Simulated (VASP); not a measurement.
Crystal: NaI.

```
Na I
1.0
     0.00000    3.54319    3.54319
     3.54319    0.00000    3.54319
     3.54319    3.54319    0.00000
Na I
1 1
Direct
  0.00000 0.00000 0.00000
  0.25000 0.25000 0.25000
```

Base run:

- Program: VASP 6.6.1
- Functional: PBE
- Potentials or basis: VASP PAW PBE potentials, release 64 (Na_pv, I)
- Cutoff: 500 eV
- k mesh: 4 × 4 × 4
- Occupations: gaussian, width 0.01 eV
- Spin: no spin polarisation

Its results: band gap on the k mesh 3.82 eV; pressure 0.4 GPa.

The run is repeated on the same cell with these changes: functional from PBE to LDA; potentials or basis from VASP PAW PBE potentials, release 64 (Na_pv, I) to VASP PAW LDA potentials, release 64 (Na_pv, I). What comes out?

Band gap on the k mesh 3.50 eV; pressure -0.9 GPa.

Caveats: the structure was generated, so it needn't be the stable form of NaI; spin-orbit coupling is left out, which moves the levels of the heavy elements.

Wall times with 2 atoms in the input: LDA single point, 16 s; PBE single point, 18 s. They ran on one MPI rank of AMD EPYC 7R43 (Zen 3). Launch command: `mpirun -np 1 vasp_std > vasp.out`. Each time covers all that its run computed. The hosts were shared with other jobs, which can slow a run.
